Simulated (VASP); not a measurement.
Runs of VASP 6.6.1 on Ni. The structure is that of space group Fm-3m (No. 225), or close to it. The cells are those of the table. 

```csv
cell,k mesh,smearing,gap on the mesh (eV),pressure (GPa)
"a = 2.419 Å, angles 60.0°, 1 atom",16 × 16 × 16,gaussian 1 eV,none,4.2
"a = 2.419 Å, angles 60.0°, 1 atom",16 × 16 × 16,methfessel-paxton 0.2 eV,none,(a)
"a = 2.419 Å, angles 60.0°, 1 atom",16 × 16 × 16,gaussian 0.2 eV,none,-0.2
"a = 2.419 Å, angles 60.0°, 1 atom",16 × 16 × 16,gaussian 0.1 eV,none,-0.6
"a = 2.419 Å, angles 60.0°, 1 atom",26 × 26 × 26,fermi-dirac 0.1 eV,none,-0.1
"a = 2.419 Å, angles 60.0°, 1 atom",16 × 16 × 16,methfessel-paxton 0.1 eV,none,-0.8
"a = 2.419 Å, angles 60.0°, 1 atom",16 × 16 × 16,methfessel-paxton 0.03 eV,none,-0.8
"a = 2.386 Å, angles 60.0°, 1 atom",26 × 26 × 26,fermi-dirac 0.1 eV,none,(b)
```

Alike in all rows: task single point; level LDA; potentials or basis VASP PAW LDA potentials, release 64 (Ni); no spin polarisation; cutoff (eV) 600.

Q: Estimate the missing entries.

A: (a) -0.7; (b) 11.3.

Caveats: the run has no spin polarisation; the cell stands under pressure (at least some runs); so wide a smearing shifts energies and pressures (at least some runs).

A gap of «none» marks levels without a gap at the run's occupations.

Cost: 8 timed runs behind this (LDA single point) took 15 to 59 s of wall time each (median 31 s), on one MPI rank of Intel Xeon (Emerald Rapids) or Intel Xeon 8481C. Launch command: `mpirun -np 1 vasp_std > vasp.out`. The hosts were shared with other jobs, which can slow a run.
